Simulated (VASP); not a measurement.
Set up this calculation in VASP 6.6.1, as the native input.

* Task: single point
* Functional: r2SCAN
* Potentials or basis: VASP PAW PBE potentials, release 64 (As_d, H)
* Cutoff: 440 eV
* k mesh: 1 × 1 × 1
* Occupations: gaussian, width 0.005 eV
* Spin: no spin polarisation
* Dipole correction: no
* Further INCAR settings: ALGO = Normal; EDIFF = 1e-06; NBANDS = 17

AsH3, in a box:

```
As H
1.0
    12.55720    0.00000    0.00000
     0.00000   13.05720    0.00000
     0.00000    0.00000   13.55720
As H
1 3
Direct
  0.52626 0.50960 0.45784
  0.52906 0.41284 0.52176
  0.55112 0.57664 0.54772
  0.40638 0.52143 0.47567
```

One way to write it, as run:

POSCAR

```
AsH3
1.0
   12.5572003111      0.0000000000      0.0000000000
    0.0000000000     13.0572003111      0.0000000000
    0.0000000000      0.0000000000     13.5572003111
As H
1 3
Direct
    0.5262628400      0.5096004700      0.4578352900
    0.5290580700      0.4128441100      0.5217632200
    0.5511202500      0.5766399000      0.5477206000
    0.4063777000      0.5214262000      0.4756737900
```

INCAR.step1

```
SYSTEM = AsH3
PREC = Accurate
ENCUT = 440
ISMEAR = 0
SIGMA = 0.005
LREAL = .FALSE.
LASPH = .TRUE.
NELM = 120
NBANDS = 17
GGA = PE
ALGO = Normal
EDIFF = 1E-5
LWAVE = .TRUE.
LCHARG = .FALSE.
GGA_COMPAT = .FALSE.
NELMDL = -8
```

INCAR.step2

```
SYSTEM = AsH3
PREC = Accurate
ENCUT = 440
EDIFF = 1E-6
ISMEAR = 0
SIGMA = 0.005
LREAL = .FALSE.
LASPH = .TRUE.
NELM = 120
ALGO = Normal
ISIF = 2
LWAVE = .FALSE.
LCHARG = .TRUE.
METAGGA = R2SCAN
LMIXTAU = .TRUE.
LELF = .TRUE.
LVHAR = .TRUE.
NBANDS = 17
ISTART = 1
GGA_COMPAT = .FALSE.
```

KPOINTS

```
regular mesh
0
G
  1 1 1
  0 0 0
```

Potentials or basis: VASP PAW PBE potentials, release 64 (As_d, H).

Launch:

```bash
$ cat potpaw_PBE.64/As_d/POTCAR potpaw_PBE.64/H/POTCAR > POTCAR
$ cp INCAR.step1 INCAR
$ mpirun -np 1 vasp_gam > vasp.out
$ cp INCAR.step2 INCAR
$ mpirun -np 1 vasp_gam > vasp.out
```

It gave:

The largest force is 0.435 eV/Å and the gap between the frontier levels is 6.77 eV.

Caveat: the PAW data sets were made with another functional, which shifts forces and pressure a little.

It took 6.6 min on 1 thread of Intel(R) Xeon(R) Platinum 8375C CPU @ 2.90GHz (Ice Lake) (shared host), peak memory 1.6 GiB.
